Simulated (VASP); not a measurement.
# Nb32H (a cell with a defect) in VASP: notebook

Runs on Nb32H (a cell with a defect). Level: PBE. Tasks: single point.

All numbers are computed with VASP 6.6.1; they aren't measurements. Logs are shortened: lines on timing, memory, paths and dates and some standing lists are left out, and cuts for length are marked.

## (1) The cell of the first run

The cell holds a defect, 33 atoms: a = 9.365 Å, b = 9.365 Å, c = 9.365 Å, α = 60.00°, β = 60.00°, γ = 60.00°.

## (2) Single point, PBE

The input, INCAR:

```
PREC = Accurate ; ENCUT = 520
EDIFF = 1E-6 ; ISMEAR = 0
SIGMA = 0.1 ; LREAL = Auto
LASPH = True ; NELM = 80
ALGO = Normal ; ISIF = 2
LWAVE = False ; LCHARG = True
GGA = PE ; LELF = True
LVHAR = True ; NBANDS = 230
LUSENCCL = False
```

The input, KPOINTS:

```
regular mesh
0
Gamma
  3 3 3
```

The input, POSCAR:

```
Nb32H
1.0
    6.6222320028      6.6222320028      0.0000000000
    6.6222320028      0.0000000000     -6.6222320028
    0.0000000000      6.6222320028     -6.6222320028
Nb H
32 1
Direct
   -0.0001697313      0.5004524152      0.4995296146
    0.1257755693      0.6247327183      0.6237137265
    0.2514429424      0.7483171079      0.7486219900
    0.3859934987      0.8643255775      0.8707323298
   -0.0008685138      0.5009428088      0.0016721703
    0.1245336919      0.6257121463      0.1242662594
    0.2498232468      0.7492444387      0.2507374401
    0.3750541357      0.8747488003      0.3750897732
   -0.0013453168      0.0016621284      0.5020354162
    0.1250397902      0.1245825425      0.6246515523
    0.2496665021      0.2511270368      0.7488545400
    0.3743364018      0.3753452762      0.8742000428
   -0.0065505860     -0.0010257116      0.0010072888
    0.1210711131      0.1292476615      0.1356532057
    0.2490675348      0.2520438727      0.2522928824
    0.3742410412      0.3762675483      0.3752488585
    0.4989292128      0.5003421805      0.4996387923
    0.6268955842      0.6232969486      0.6221650039
    0.7534239963      0.7476871088      0.7479356655
    0.8734700019      0.8748237751      0.8746085908
    0.5023720097      0.4979451035     -0.0016822123
    0.6249133220      0.6248902180      0.1252317949
    0.7492051770      0.7510951742      0.2488864025
    0.8745294634      0.8757163744      0.3742691284
    0.5017657942     -0.0016914992      0.4990381640
    0.6239005215      0.1257816095      0.6246371311
    0.7489961841      0.2500677263      0.7499143035
    0.8742926852      0.3753288920      0.8753974487
    0.5009211394     -0.0002675835      0.0002487077
    0.6229202629      0.1253727595      0.1251577262
    0.7484011430      0.2513590583      0.2516639404
    0.8723792820      0.3778150628      0.3766843262
    0.1943217180      0.0437517894      0.9562270693
```

Potentials or basis: VASP PAW PBE potentials, release 64 (Nb_sv, H).

Run with:

```bash
cat potpaw_PBE.64/Nb_sv/POTCAR potpaw_PBE.64/H/POTCAR > POTCAR
mpirun -np 1 vasp_std > vasp.out
```

OUTCAR:

```text
PREC = Accurate
   ENCUT = 520
   EDIFF = 1E-6
   ISMEAR = 0
   LREAL = Auto
   LASPH = True
   NELM = 80
   ISIF = 2
   GGA = PE

 ion  position               nearest neighbor table
   1  1.000  0.500  0.500-  32 2.85  18 2.85   2 2.86  16 2.86   6 2.87  24 2.87  28 2.87  10 2.87

   2  0.126  0.625  0.624-  19 2.85   7 2.85  17 2.85  11 2.86   3 2.86   1 2.86   9 2.88   5 2.89

   3  0.251  0.748  0.749-   4 2.85  12 2.85   8 2.86   2 2.86  18 2.87   6 2.87  10 2.88  20 2.89

   4  0.386  0.864  0.871-  33 1.89  21 2.80  19 2.81  25 2.84   3 2.85  29 2.91   7 2.91  11 2.96
                            13 3.00
   5  0.999  0.501  0.002-  14 2.84   6 2.85  20 2.86  22 2.86  32 2.87  12 2.87  28 2.88   2 2.89

   6  0.125  0.626  0.124-   5 2.85  13 2.85  15 2.86   1 2.87   7 2.87  23 2.87   3 2.87  21 2.89

   7  0.250  0.749  0.251-   2 2.85  16 2.85   8 2.87  22 2.87   6 2.87  24 2.87  14 2.91   4 2.91

   8  0.375  0.875  0.375-   3 2.86  23 2.86  25 2.86  17 2.86  29 2.87   7 2.87   9 2.88  15 2.89

   9  0.999  0.002  0.502-  14 2.80  10 2.84  20 2.85  26 2.87  32 2.88   8 2.88   2 2.88  24 2.89

  10  0.125  0.125  0.625-   9 2.84  15 2.85  11 2.87   1 2.87  27 2.88   3 2.88  13 2.88  25 2.88
[... 33 lines left out ...]
  27  0.749  0.250  0.750-  18 2.85  32 2.85  26 2.86  12 2.86  30 2.87  20 2.87  28 2.88  10 2.88

  28  0.874  0.375  0.875-  21 2.84  19 2.85  11 2.87   1 2.87  27 2.88  31 2.88  13 2.88   5 2.88

  29  0.501  1.000  0.000-  30 2.85  20 2.85   8 2.87  22 2.87  26 2.87  12 2.87  14 2.91   4 2.91

  30  0.623  0.125  0.125-  13 2.83  29 2.85  21 2.85  15 2.86  25 2.86  23 2.86  27 2.87  31 2.89

  31  0.748  0.251  0.252-  14 2.85  26 2.85  22 2.86  16 2.86  32 2.87  24 2.87  28 2.88  30 2.89

  32  0.872  0.378  0.377-   1 2.85  27 2.85  23 2.85  17 2.86   5 2.87  31 2.87   9 2.88  15 2.88

  33  0.194  0.044  0.956-   4 1.89  14 1.89  13 1.93

  LATTYP: Found a face centered cubic cell.
 ALAT       =    13.2444640056

  Lattice vectors:

 A1 = (   6.6222320028,   6.6222320028,   0.0000000000)
 A2 = (   6.6222320028,   0.0000000000,  -6.6222320028)
 A3 = (   0.0000000000,   6.6222320028,  -6.6222320028)

Analysis of symmetry for initial positions (statically):
=====================================================================
 Subroutine PRICEL returns:
 Original cell was already a primitive cell.

 Routine SETGRP: Setting up the symmetry group for a
 face centered cubic supercell.

 Subroutine GETGRP returns: Found  2 space group operations
 (whereof  1 operations were pure point group operations)
 out of a pool of 48 trial point group operations.

The static configuration has the point symmetry C_1 .
 The point group associated with its full space group is C_1h.

Analysis of symmetry for dynamics (positions and initial velocities):
=====================================================================
 Subroutine PRICEL returns:
 Original cell was already a primitive cell.

 Routine SETGRP: Setting up the symmetry group for a
 face centered cubic supercell.

 Subroutine GETGRP returns: Found  2 space group operations
 (whereof  1 operations were pure point group operations)
 out of a pool of 48 trial point group operations.

The dynamic configuration has the point symmetry C_1 .
 The point group associated with its full space group is C_1h.

 Subroutine INISYM returns: Found  2 space group operations
 (whereof  1 operations are pure point group operations),
 and found     1 'primitive' translations

----------------------------------------------------------------------------------------

                                     Primitive cell

  volume of cell :     580.8222

  direct lattice vectors                    reciprocal lattice vectors
     6.622232003  6.622232003  0.000000000     0.075503244  0.075503244  0.075503244
     6.622232003  0.000000000 -6.622232003     0.075503244 -0.075503244 -0.075503244
     0.000000000  6.622232003 -6.622232003    -0.075503244  0.075503244 -0.075503244

  length of vectors
     9.365250312  9.365250312  9.365250312     0.130775455  0.130775455  0.130775455

  position of ions in fractional coordinates (direct lattice)
     0.999830269  0.500452415  0.499529615
     0.125775569  0.624732718  0.623713727
     0.251442942  0.748317108  0.748621990
     0.385993499  0.864325577  0.870732330
     0.999131486  0.500942809  0.001672170
     0.124533692  0.625712146  0.124266259
[... 25 lines left out ...]
     0.872379282  0.377815063  0.376684326
     0.194321718  0.043751789  0.956227069

  ion indices of the primitive-cell ions
   primitive index   ion index
                 1           1
                 2           2
                 3           3
                 4           4
                 5           5
                 6           6
[... 25 lines left out ...]
                32          32
                33          33

----------------------------------------------------------------------------------------

 KPOINTS: regular mesh

Automatic generation of k-mesh.
 Grid dimensions read from file:
 generate k-points for:    3    3    3

 Generating k-lattice:

  Cartesian coordinates                     Fractional coordinates (reciprocal lattice)
     0.025167748  0.025167748  0.025167748     0.333333333  0.000000000  0.000000000
     0.025167748 -0.025167748 -0.025167748     0.000000000  0.333333333  0.000000000
    -0.025167748  0.025167748 -0.025167748     0.000000000  0.000000000  0.333333333

  Length of vectors
     0.043591818  0.043591818  0.043591818

  Shift w.r.t. Gamma in fractional coordinates (k-lattice)
     0.000000000  0.000000000  0.000000000

 Subroutine IBZKPT returns following result:
 ===========================================

 Found     10 irreducible k-points:

 Following reciprocal coordinates:
            Coordinates               Weight
  0.000000  0.000000  0.000000      1.000000
  0.333333  0.000000  0.000000      4.000000
  0.000000  0.333333  0.000000      4.000000
  0.333333  0.333333  0.000000      2.000000
  0.000000  0.333333  0.333333      2.000000
  0.333333  0.000000  0.333333      2.000000
 -0.333333  0.333333  0.000000      4.000000
  0.000000 -0.333333  0.333333      2.000000
  0.333333  0.000000 -0.333333      4.000000
  0.333333 -0.333333 -0.333333      2.000000
   k-points           NKPTS =     10   k-points in BZ     NKDIM =     10   number of bands    NBANDS=    230
   number of dos      NEDOS =    301   number of ions     NIONS =     33
   total plane-waves  NPLWV = 343000
   dimension x,y,z NGX =    70 NGY =   70 NGZ =   70
   dimension x,y,z NGXF=   140 NGYF=  140 NGZF=  140
   ions per type =              32   1
   NGX,Y,Z   is equivalent  to a cutoff of  12.43, 12.43, 12.43 a.u.
   NGXF,Y,Z  is equivalent  to a cutoff of  24.85, 24.85, 24.85 a.u.
 SYSTEM =  unknown system
   PREC   = accura    normal or accurate (medium, high low for compatibility)
   ISTART =      0    job   : 0-new  1-cont  2-samecut
   ICHARG =      2    charge: 1-file 2-atom 10-const
   ISPIN  =      1    spin polarized calculation?
   LNONCOLLINEAR =      F non collinear calculations
   LSORBIT =      F    spin-orbit coupling
   LASPH  =      T    aspherical Exc in radial PAW
   ENCUT  =  520.0 eV  38.22 Ry    6.18 a.u.  17.41 17.41 17.41*2*pi/ulx,y,z
   NELM   =     80;   NELMIN=  2; NELMDL= -5     # of ELM steps
   EDIFF  = 0.1E-05   stopping-criterion for ELM
   LREAL  =      T    real-space projection
   EDIFFG = 0.1E-04   stopping-criterion for IOM
   NSW    =      0    number of steps for IOM
   IBRION =     -1    ionic relax: 0-MD 1-quasi-New 2-CG
   NFREE  =      0    steps in history (QN), initial steepest desc. (CG)
   ISIF   =      2    stress and relaxation
   ISYM   =      2    0-nonsym 1-usesym 2-fastsym
   POTIM  = 0.5000    time-step for ionic-motion
   TEBEG  =    0.0;   TEEND  =   0.0 temperature during run
   PSTRESS=    0.0 pullay stress
   NELECT =     417.0000    total number of electrons
   NUPDOWN=      -1.0000    fix difference up-down
   EMIN   =  10.00;   EMAX   =-10.00  energy-range for DOS
   EFERMI =   0.00;   METHOD = LEGACY
   ISMEAR =     0;   SIGMA  =   0.10  broadening in eV -4-tet -1-fermi 0-gaus
   EFERMI_NEDOS =   21; number of points for ismear=-14 and -15
   IALGO  =     38    algorithm
   IMIX   =      4    mixing-type and parameters
     AMIX     =   0.40;   BMIX     =  1.00
     AMIX_MAG =   1.60;   BMIX_MAG =  1.00
  volume/ion in A,a.u.               =      17.60       118.78
  Fermi-wavevector in a.u.,A,eV,Ry     =   1.465905  2.770159 29.237248  2.148877
  Thomas-Fermi vector in A             =   2.581706
   LORBIT       =      0    0 simple, 1 ext, 2 COOP (PROOUT), +10 PAW based schemes
   GGA     = PE    functional components
   LHFCALC =     F    Hartree Fock is set to
   AEXX    =    0.0000 exact exchange contribution
   IVDW    =     0    specifies the selected vdW correction
   LEPSILON=     F    determine dielectric tensor
   LRPA    =     F    only Hartree local field effects (RPA)
 non-spin polarized calculation
 Gauss-broadening in eV      SIGMA  =   0.10
  energy-cutoff  :      520.00
  volume of cell :      580.82
 maximum number of plane-waves:     15649
 NGX is ok and might be reduce to    70

 number of electron     416.9999996 magnetization

 Free energy of the ion-electron system (eV)
  ---------------------------------------------------
  ext. energy  EPLUGINS =         0.00000000
  ---------------------------------------------------
  free energy    TOTEN  =      -330.95757486 eV

  energy without entropy =     -330.78458688  energy(sigma->0) =     -330.87108087

 E-fermi :  11.0985     XC(G=0): -12.4763

 val. band max:       11.0889272944   @ k =  -0.3333   0.3333   0.0000
 cond. band min:      11.1126547789   @ k =   0.0000  -0.3333   0.3333
 fundamental gap:      0.0237274845
 Fermi energy:        11.0985228267

 k-point     1 :       0.0000    0.0000    0.0000
  band No.  band energies     occupation
      1     -43.2771      2.00000
      2     -43.1499      2.00000
      3     -43.1405      2.00000
      4     -43.1386      2.00000
      5     -43.1273      2.00000
      6     -43.1186      2.00000
[... 2219 lines left out ...]
    219      11.4804      0.00000
    220      11.9651      0.00000
 [bands above 220 left out]

------------------------ aborting loop because EDIFF is reached ----------------------------------------

  FORCE on cell =-STRESS in cart. coord.  units (eV):
  Direction    XX          YY          ZZ          XY          YZ          ZX
  --------------------------------------------------------------------------------------
  -------------------------------------------------------------------------------------
  Total       -0.7938604     -0.3011515      0.7064415      0.2815122      0.0000000      0.0000000
  in kB       -2.1898359     -0.8307156      1.9486939      0.7765415      0.0000000      0.0000000
  external PRESSURE =      -0.3572859 kB  Pullay stress =       0.0000000 kB

 VOLUME and BASIS-vectors are now :
 -----------------------------------------------------------------------------
  energy-cutoff  :      520.00
  volume of cell :      580.82
      direct lattice vectors                 reciprocal lattice vectors
     6.622232003  6.622232003  0.000000000     0.075503244  0.075503244  0.075503244
     6.622232003  0.000000000 -6.622232003     0.075503244 -0.075503244 -0.075503244
     0.000000000  6.622232003 -6.622232003    -0.075503244  0.075503244 -0.075503244

 POSITION                                       TOTAL-FORCE (eV/Angst)
 -----------------------------------------------------------------------------------
      9.93522      9.92911     -6.62211         0.000359      0.005970     -0.000000
      4.97004      4.96329     -8.26750         0.004451      0.002502     -0.019133
      6.62064      6.62266     -9.91308        -0.008706      0.005937     -0.001861
      8.27990      8.32233    -11.48996        -0.029688      0.015850     -0.020815
      9.93384      6.62755     -3.32843        -0.003831     -0.000053      0.005943
      4.96830      1.64761     -4.96653        -0.007842      0.001429      0.000438
[... 25 lines left out ...]
      8.27908      8.27159     -4.99647        -0.007034      0.006055      0.015550
      1.57658      7.61920     -6.62209         0.199686     -0.227529     -0.000000
 -----------------------------------------------------------------------------------
    total drift:                                0.003154     -0.002450      0.829966

  FREE ENERGIE OF THE ION-ELECTRON SYSTEM (eV)
  ---------------------------------------------------
  free  energy   TOTEN  =      -330.9575748586 eV

  energy  without entropy=     -330.7845868814  energy(sigma->0) =     -330.87108087
```

It took 2.8 min on 1 × NVIDIA H100 80GB with 1 thread of Intel Xeon 8481C, shared host; peak memory 2 GiB.

What came out:

- Free energy: -330.9576 eV
- Pressure: 0.0 GPa
- Largest force: 0.303 eV/Å
- Band gap on the k mesh: zero (an odd number of electrons rules out a gap without spin polarisation)

Forces in eV/Å, atoms in the order of the input:
```
Nb   0.000  0.006  0.000
Nb   0.004  0.003 -0.019
Nb  -0.009  0.006 -0.002
Nb  -0.030  0.016 -0.021
Nb  -0.004  0.000  0.006
Nb  -0.008  0.001  0.000
Nb  -0.014  0.030  0.000
Nb  -0.003  0.012 -0.005
Nb  -0.015  0.011  0.002
Nb  -0.008  0.003  0.004
Nb   0.022 -0.008  0.000
Nb  -0.001  0.006 -0.005
Nb  -0.017  0.010  0.000
Nb  -0.030  0.016  0.021
Nb  -0.010  0.004  0.008
Nb   0.004  0.003  0.019
Nb  -0.007  0.003  0.000
Nb  -0.007  0.006 -0.016
Nb  -0.010  0.004 -0.008
Nb   0.001  0.012 -0.004
Nb  -0.015  0.011 -0.002
Nb  -0.003  0.012  0.005
Nb  -0.005  0.009  0.000
Nb  -0.008  0.001  0.000
Nb  -0.004  0.000 -0.006
Nb  -0.001  0.006  0.005
Nb  -0.002  0.001  0.000
Nb  -0.008  0.003 -0.004
Nb   0.000  0.017  0.000
Nb   0.001  0.012  0.004
Nb  -0.009  0.006  0.002
Nb  -0.007  0.006  0.016
H    0.200 -0.228  0.000
```

Stress tensor (GPa, compression positive):
```
-0.22  0.08  0.00
 0.08 -0.08  0.00
 0.00  0.00  0.19
```

## (3) Single point, PBE

The input, INCAR:

```
SYSTEM = Nb32H
ALGO = Normal
EDIFF = 1E-6
ENCUT = 520
GGA = PE
ISIF = 2
ISMEAR = 0
LASPH = .True.
LCHARG = .False.
LREAL = Auto
LUSENCCL = .False.
LWAVE = .False.
NBANDS = 230
NELM = 80
PREC = Accurate
SIGMA = 0.1
```

The input, KPOINTS:

```
k-points
0
Gamma
  3 3 3
  0 0 0
```

The input, POSCAR:

```
Nb32H
1.0
    6.6222320028      6.6222320028      0.0000000000
    6.6222320028      0.0000000000     -6.6222320028
    0.0000000000      6.6222320028     -6.6222320028
Nb H
32 1
Direct
   -0.0001697313      0.4995296146      0.5004524152
    0.1257755693      0.6237137265      0.6247327183
    0.2514429424      0.7486219900      0.7483171079
    0.3859934987      0.8707323298      0.8643255775
   -0.0013453923      0.5020354917      0.0016622039
    0.1250397902      0.6246515523      0.1245825425
    0.2496665021      0.7488545400      0.2511270368
    0.3743364018      0.8742000428      0.3753452762
   -0.0008685138      0.0016721703      0.5009428088
    0.1245336919      0.1242662594      0.6257121463
    0.2498232468      0.2507374401      0.7492444387
    0.3750541357      0.3750897732      0.8747488003
   -0.0065505860      0.0010072888     -0.0010257116
    0.1210711131      0.1356532057      0.1292476615
    0.2490675348      0.2522928824      0.2520438727
    0.3742410412      0.3752488585      0.3762675483
    0.4989292128      0.4996387923      0.5003421805
    0.6268955842      0.6221650039      0.6232969486
    0.7534239963      0.7479356655      0.7476871088
    0.8734700019      0.8746085908      0.8748237751
    0.5017657942      0.4990381640     -0.0016914992
    0.6239005215      0.6246371311      0.1257816095
    0.7489961841      0.7499143035      0.2500677263
    0.8742926852      0.8753974487      0.3753288920
    0.5023720097     -0.0016822123      0.4979451035
    0.6249133220      0.1252317949      0.6248902180
    0.7492051770      0.2488864025      0.7510951742
    0.8745294634      0.3742691284      0.8757163744
    0.5009211394      0.0002487077     -0.0002675835
    0.6229202629      0.1251577262      0.1253727595
    0.7484011430      0.2516639404      0.2513590583
    0.8723792820      0.3766843262      0.3778150628
    0.1943217180     -0.0437729303      1.0437517890
```

Potentials or basis: VASP PAW PBE potentials, release 64 (Nb_sv, H).

Run with:

```bash
cat potpaw_PBE.64/Nb_sv/POTCAR potpaw_PBE.64/H/POTCAR > POTCAR
mpirun -np 1 vasp_std > vasp.out
```

It took 2.3 min on 1 × NVIDIA H100 80GB with 1 thread of Intel Xeon 8481C, shared host; peak memory 2 GiB.

The run converged. Its results:

```yaml
Free_energy: -330.9576 eV
Pressure: 0.0 GPa
Largest_force: 0.303 eV/Å
Band_gap_on_the_k_mesh: zero (an odd number of electrons rules out a gap without spin polarisation)
```

Forces on the atoms (eV/Å):
```
Nb   0.006  0.000  0.000
Nb   0.002  0.004 -0.019
Nb   0.006 -0.009 -0.002
Nb   0.016 -0.030 -0.021
Nb   0.010 -0.015  0.002
Nb   0.002 -0.008  0.004
Nb  -0.008  0.022  0.000
Nb   0.007 -0.001 -0.005
Nb   0.000 -0.004  0.006
Nb   0.001 -0.008  0.000
Nb   0.030 -0.014  0.000
Nb   0.012 -0.003 -0.005
Nb   0.010 -0.017  0.000
Nb   0.016 -0.030  0.021
Nb   0.004 -0.010  0.008
Nb   0.002  0.004  0.019
Nb   0.004 -0.007  0.000
Nb   0.006 -0.007 -0.015
Nb   0.004 -0.010 -0.008
Nb   0.012  0.001 -0.004
Nb   0.000 -0.004 -0.006
Nb   0.007 -0.001  0.005
Nb   0.001 -0.002  0.000
Nb   0.002 -0.008 -0.004
Nb   0.010 -0.015 -0.002
Nb   0.012 -0.003  0.005
Nb   0.009 -0.005  0.000
Nb   0.001 -0.008  0.000
Nb   0.017  0.000  0.000
Nb   0.012  0.001  0.004
Nb   0.006 -0.009  0.002
Nb   0.006 -0.007  0.015
H   -0.228  0.200  0.000
```

Stress tensor (GPa, compression positive):
```
-0.08  0.08  0.00
 0.08 -0.22  0.00
 0.00  0.00  0.19
```

Levels at points of the mesh, in eV from the Fermi level:
| k point | band 205 | band 206 | band 207 | band 208 | band 209 | band 210 | band 211 | band 212 |
| --- | --- | --- | --- | --- | --- | --- | --- | --- |
| (0.00, 0.00, 0.00) | -1.05 | -1.04 | -1.01 | -1.00 | -0.99 | 0.36 | 0.36 | 0.37 |

[end of part 1 of 2]

The gap in the log of VASP goes by the Fermi energy; the results here count the filled bands.